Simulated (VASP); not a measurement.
# Si16O (a cell with a defect) in VASP: notebook, part 2 of 2

VASP 6.6.1.

### Step 4. Single point, PBE, collinear spin, zero start

Input file INCAR:

```
ALGO = Normal ; EDIFF = 1E-7
ENCUT = 520 ; GGA = PE
ISIF = 2 ; ISMEAR = -1
ISPIN = 2 ; LASPH = T
LCHARG = F ; LORBIT = 11
LREAL = Auto ; LWAVE = F
MAGMOM = 0 0 0 0 0 0 0 0 0 0 0 0 0 0 0 0 0 ; NBANDS = 53
NELM = 150 ; PREC = Accurate
SIGMA = 0.02
```

Input file KPOINTS:

```
k-points
0
Gamma
  2 2 2
```

Input file POSCAR:

```
Si16O
1.0
    0.0000000000      5.4300000000      5.4300000000
    5.4300000000      0.0000000000      5.4300000000
    5.4300000000      5.4300000000      0.0000000000
Si O
16 1
Direct
    0.0603959484     -0.0567495396     -0.0205801105
    0.1173848987      0.1315469613      0.0916942910
    0.0102762431      0.0239594843      0.4708471455
    0.1242817680      0.0954419890      0.6280018416
    0.0177716390      0.4961510129     -0.0213996317
    0.1519152855      0.5505709024      0.1683057090
   -0.0125046041      0.4704235727      0.5471823204
    0.1181860037      0.6477808471      0.6020349908
    0.4954972376      0.0576887661      0.0004511971
    0.6934530387      0.0687200737      0.1415561694
    0.5156721915      0.0068876611      0.4973664825
    0.6409760589      0.1455432781      0.6213627993
    0.4908655617      0.5547882136     -0.0159852670
    0.6306169429      0.6884069982      0.0782780847
    0.4986003683      0.5182136280      0.4525046041
    0.5868232044      0.6393830571      0.6151104972
    0.6655985267      0.3411233886      1.0197974217
```

Potentials or basis: VASP PAW PBE potentials, release 64 (Si, O).

On the command line:

```
$ cat potpaw_PBE.64/Si/POTCAR potpaw_PBE.64/O/POTCAR > POTCAR
$ mpirun -np 1 vasp_std > vasp.out
```

OUTCAR:

```text
EDIFF = 1E-7
   ENCUT = 520
   GGA = PE
   ISIF = 2
   ISMEAR = -1
   ISPIN = 2
   LASPH = T
   LORBIT = 11
   LREAL = Auto
   NELM = 150
   PREC = Accurate

 ion  position               nearest neighbor table
   1  0.060  0.943  0.979-   4 2.23   2 2.30  10 2.32   6 2.49
   2  0.117  0.132  0.092-   5 2.30   1 2.30   3 2.39   9 2.44
   3  0.010  0.024  0.471-   4 2.17  12 2.32   8 2.36   2 2.39
   4  0.124  0.095  0.628-   3 2.17   1 2.23   7 2.37  11 2.47
   5  0.018  0.496  0.979-   2 2.30   8 2.37   6 2.43  14 2.46
   6  0.152  0.551  0.168-  13 2.27   7 2.40   5 2.43   1 2.49
   7  0.987  0.470  0.547-   8 2.32   4 2.37   6 2.40  16 2.55
   8  0.118  0.648  0.602-   7 2.32   3 2.36   5 2.37  15 2.39
   9  0.495  0.058  0.000-  10 2.32  14 2.34  12 2.39   2 2.44
  10  0.693  0.069  0.142-  17 1.76  11 2.27   9 2.32   1 2.32  13 3.06
  11  0.516  0.007  0.497-  10 2.27  16 2.34  12 2.43   4 2.47
  12  0.641  0.146  0.621-   3 2.32  15 2.38   9 2.39  11 2.43
  13  0.491  0.555  0.984-  17 1.51   6 2.27  14 2.31  16 2.35  10 3.06
  14  0.631  0.688  0.078-  13 2.31   9 2.34  15 2.38   5 2.46
  15  0.499  0.518  0.453-  16 2.35  12 2.38  14 2.38   8 2.39
  16  0.587  0.639  0.615-  11 2.34  15 2.35  13 2.35   7 2.55
  17  0.666  0.341  0.020-  13 1.51  10 1.76

  LATTYP: Found a face centered cubic cell.
 ALAT       =    10.8600000000

  Lattice vectors:

 A1 = (   0.0000000000,   5.4300000000,   5.4300000000)
 A2 = (   5.4300000000,   0.0000000000,   5.4300000000)
 A3 = (   5.4300000000,   5.4300000000,   0.0000000000)

Analysis of symmetry for initial positions (statically):
=====================================================================
 Subroutine PRICEL returns:
 Original cell was already a primitive cell.

 Routine SETGRP: Setting up the symmetry group for a
 face centered cubic supercell.

 Subroutine GETGRP returns: Found  1 space group operations
 (whereof  1 operations were pure point group operations)
 out of a pool of 48 trial point group operations.

The static configuration has the point symmetry C_1 .

Analysis of symmetry for dynamics (positions and initial velocities):
=====================================================================
 Subroutine PRICEL returns:
 Original cell was already a primitive cell.

 Routine SETGRP: Setting up the symmetry group for a
 face centered cubic supercell.

 Subroutine GETGRP returns: Found  1 space group operations
 (whereof  1 operations were pure point group operations)
 out of a pool of 48 trial point group operations.

The dynamic configuration has the point symmetry C_1 .

Analysis of structural, dynamic, and magnetic symmetry:
=====================================================================
 Subroutine PRICEL returns:
 Original cell was already a primitive cell.

 Routine SETGRP: Setting up the symmetry group for a
 face centered cubic supercell.

 Subroutine GETGRP returns: Found  1 space group operations
 (whereof  1 operations were pure point group operations)
 out of a pool of 48 trial point group operations.

The overall configuration has the point symmetry C_1 .

 Subroutine INISYM returns: Found  1 space group operations
 (whereof  1 operations are pure point group operations),
 and found     1 'primitive' translations

[... 118 lines left out ...]
   NELECT =      70.0000    total number of electrons
   NUPDOWN=      -1.0000    fix difference up-down
   EMIN   =  10.00;   EMAX   =-10.00  energy-range for DOS
   EFERMI =   0.00;   METHOD = LEGACY
   ISMEAR =    -1;   SIGMA  =   0.02  broadening in eV -4-tet -1-fermi 0-gaus
   EFERMI_NEDOS =   21; number of points for ismear=-14 and -15
   IALGO  =     38    algorithm
   IMIX   =      4    mixing-type and parameters
     AMIX     =   0.40;   BMIX     =  1.00
     AMIX_MAG =   1.60;   BMIX_MAG =  1.00
  volume/ion in A,a.u.               =      18.84       127.11
  Fermi-wavevector in a.u.,A,eV,Ry     =   0.986199  1.863645 13.232857  0.972588
  Thomas-Fermi vector in A             =   2.117562
   LORBIT       =     11    0 simple, 1 ext, 2 COOP (PROOUT), +10 PAW based schemes
   GGA     = PE    functional components
   LHFCALC =     F    Hartree Fock is set to
   AEXX    =    0.0000 exact exchange contribution
   IVDW    =     0    specifies the selected vdW correction
   LEPSILON=     F    determine dielectric tensor
   LRPA    =     F    only Hartree local field effects (RPA)
 spin polarized calculation
  energy-cutoff  :      520.00
  volume of cell :      320.21
 maximum number of plane-waves:      8646
 NGX is ok and might be reduce to    60

 number of electron      69.9999998 magnetization       0.0000000

 number of electron      69.9999998 magnetization      -0.0000000

 Free energy of the ion-electron system (eV)
  ---------------------------------------------------
  ext. energy  EPLUGINS =         0.00000000
  ---------------------------------------------------
  free energy    TOTEN  =       -90.79757160 eV

  energy without entropy =      -90.79757116  energy(sigma->0) =      -90.79757138

 E-fermi :   6.2547     XC(G=0):  -9.5623

 val. band max:        5.9991510851   @ k =   0.0000   0.5000   0.0000
 cond. band min:       6.5082777856   @ k =   0.0000   0.0000   0.0000
 fundamental gap:      0.5091267005
 Fermi energy:         6.2547082327

 spin component 1

 k-point     1 :       0.0000    0.0000    0.0000
  band No.  band energies     occupation
      1     -14.5631      1.00000
      2      -5.8768      1.00000
      3      -4.4889      1.00000
      4      -3.6730      1.00000
      5      -3.5759      1.00000
      6      -3.3921      1.00000
[... 389 lines left out ...]
     46      10.1375      0.00000
     47      10.2555      0.00000
 Fermi energy:         6.2547082327

 spin component 2

 k-point     1 :       0.0000    0.0000    0.0000
  band No.  band energies     occupation
      1     -14.5631      1.00000
      2      -5.8768      1.00000
      3      -4.4889      1.00000
      4      -3.6730      1.00000
      5      -3.5759      1.00000
      6      -3.3921      1.00000
[... 389 lines left out ...]
     46      10.1375      0.00000
     47      10.2555      0.00000
 [bands above 47 left out]

------------------------ aborting loop because EDIFF is reached ----------------------------------------

  FORCE on cell =-STRESS in cart. coord.  units (eV):
  Direction    XX          YY          ZZ          XY          YZ          ZX
  --------------------------------------------------------------------------------------
  -------------------------------------------------------------------------------------
  Total       10.4450311     10.3583047      6.0245678     -1.3869549     -2.3771401      3.5899821
  in kB       52.2625789     51.8286362     30.1444241     -6.9397437    -11.8942176     17.9627727
  external PRESSURE =      44.7452131 kB  Pullay stress =       0.0000000 kB

 VOLUME and BASIS-vectors are now :
 -----------------------------------------------------------------------------
  energy-cutoff  :      520.00
  volume of cell :      320.21
      direct lattice vectors                 reciprocal lattice vectors
     0.000000000  5.430000000  5.430000000    -0.092081031  0.092081031  0.092081031
     5.430000000  0.000000000  5.430000000     0.092081031 -0.092081031  0.092081031
     5.430000000  5.430000000  0.000000000     0.092081031  0.092081031 -0.092081031

 POSITION                                       TOTAL-FORCE (eV/Angst)
 -----------------------------------------------------------------------------------
     10.44010      5.64620      5.44980         0.055316      1.140509     -1.851352
      1.21220      1.13530      1.35170         0.329972      1.302539      0.765593
      2.68680      2.61250      0.18590        -1.475288     -1.367170     -1.390631
      3.92830      4.08490      1.19310         0.517605      0.995748      2.920338
      8.00790      5.41030      2.79060         1.124927     -0.629151      0.366559
      3.90350      1.73880      3.81450         0.446858     -1.110403     -0.209022
[... 9 lines left out ...]
      6.81190      6.52650      6.65830        -0.211298      0.769916      0.855010
      1.95980      3.72170      5.46650        -4.462055      5.852680     -1.787953
 -----------------------------------------------------------------------------------
    total drift:                                0.001253     -0.003046      0.007799

  FREE ENERGIE OF THE ION-ELECTRON SYSTEM (eV)
  ---------------------------------------------------
  free  energy   TOTEN  =       -90.7975716027 eV

  energy  without entropy=      -90.7975711574  energy(sigma->0) =      -90.79757138

 total charge

# of ion       s       p       d       tot
------------------------------------------
    1        0.749   0.970   0.000   1.719
    2        0.749   0.932   0.000   1.680
    3        0.743   0.990   0.000   1.732
    4        0.748   0.981   0.000   1.729
    5        0.747   0.909   0.000   1.657
    6        0.762   0.916   0.000   1.678
[... 9 lines left out ...]
   16        0.758   0.921   0.000   1.679
   17        1.575   3.667   0.000   5.242
--------------------------------------------------
tot         13.566  18.721   0.000  32.287

 magnetization (x)

# of ion       s       p       d       tot
------------------------------------------
    1       -0.000   0.000   0.000   0.000
    2       -0.000  -0.000   0.000  -0.000
    3       -0.000  -0.000   0.000  -0.000
    4        0.000   0.000   0.000   0.000
    5        0.000   0.000   0.000   0.000
    6        0.000   0.000   0.000   0.000
[... 9 lines left out ...]
   16        0.000   0.000   0.000   0.000
   17        0.000   0.000   0.000   0.000
--------------------------------------------------
tot         -0.000   0.000   0.000   0.000
```

Run time: 12 min. Hardware: 1 thread of Oxide Virtual Turin-like, shared host; peak memory 0.68 GiB.

Results:

* Free energy: -90.7976 eV
* Pressure: 4.5 GPa
* Largest force: 7.574 eV/Å
* Band gap on the k mesh: 0.51 eV
* Net moment: 0.00 μB per cell
* Valence electrons inside the program's atomic spheres: Si 1.72, 1.68, 1.73, 1.66, 1.65, 1.69, 1.78 (each value once); O 5.24

Forces in eV/Å, atoms in the order of the input:
```
Si   0.055  1.141 -1.851
Si   0.330  1.303  0.766
Si  -1.475 -1.367 -1.391
Si   0.518  0.996  2.920
Si   1.125 -0.629  0.367
Si   0.447 -1.110 -0.209
Si   0.048 -1.562 -0.476
Si  -0.264  0.846  0.010
Si  -0.694 -0.536 -0.425
Si   0.896 -1.558  1.303
Si   0.572  0.200 -0.609
Si   0.088 -0.775 -0.541
Si   2.557 -4.122  1.005
Si   0.040  0.517 -0.003
Si   0.431  0.035  0.067
Si  -0.211  0.770  0.855
O   -4.462  5.853 -1.788
```

Levels at points of the mesh, in eV from the valence-band top:
Spin up:
| k point | band 33 | band 34 | band 35 | band 36 | band 37 | band 38 |
| --- | --- | --- | --- | --- | --- | --- |
| (0.00, 0.00, 0.00) | -0.52 | -0.36 | -0.04 | 0.51 | 0.58 | 0.72 |
| (0.50, 0.00, 0.00) | -0.95 | -0.85 | -0.63 | 0.72 | 1.16 | 1.39 |
| (0.00, 0.50, 0.00) | -0.68 | -0.56 | 0.00 | 0.77 | 1.01 | 1.29 |
| (0.00, 0.00, 0.50) | -0.86 | -0.76 | -0.29 | 0.96 | 1.00 | 1.46 |
| (0.50, 0.50, 0.50) | -0.86 | -0.63 | -0.45 | 1.20 | 1.24 | 1.37 |
| (0.50, 0.50, 0.00) | -1.26 | -0.93 | -0.09 | 0.95 | 1.24 | 1.92 |
| (0.00, 0.50, 0.50) | -1.26 | -1.03 | -0.75 | 1.11 | 1.23 | 2.00 |
| (0.50, 0.00, 0.50) | -1.24 | -1.14 | -0.57 | 1.01 | 1.23 | 2.06 |
Spin down:
```tsv
k point	band 33	band 34	band 35	band 36	band 37	band 38
(0.00, 0.00, 0.00)	-0.52	-0.36	-0.04	0.51	0.58	0.72
(0.50, 0.00, 0.00)	-0.95	-0.85	-0.63	0.72	1.16	1.39
(0.00, 0.50, 0.00)	-0.68	-0.56	0.00	0.77	1.01	1.29
(0.00, 0.00, 0.50)	-0.86	-0.76	-0.29	0.96	1.00	1.46
(0.50, 0.50, 0.50)	-0.86	-0.63	-0.45	1.20	1.24	1.37
(0.50, 0.50, 0.00)	-1.26	-0.93	-0.09	0.95	1.24	1.92
(0.00, 0.50, 0.50)	-1.26	-1.03	-0.75	1.11	1.23	2.00
(0.50, 0.00, 0.50)	-1.24	-1.14	-0.57	1.01	1.23	2.06
```

Caveat: the k points lie up to 0.50 Å⁻¹ apart.

### Step 5. The runs side by side

```tsv
cell	gap on the mesh (eV)	pressure (GPa)	moment (μB)	largest force (eV/Å)
as given, atomic positions A	0.22	-0.3	0.00	1.83
as given, atomic positions B	0.11	1.3	0.00	2.87
as given, atomic positions C	0.51	4.5	0.00	7.57
```

Alike in all rows: task single point; level PBE; potentials or basis VASP PAW PBE potentials, release 64 (Si, O); spin collinear, zero start; k mesh 2 × 2 × 2; cutoff (eV) 520; smearing fermi-dirac 0.02 eV.

Caveats: all runs use coarse meshes.

Absolute energies hang on the potentials; compare differences alone.
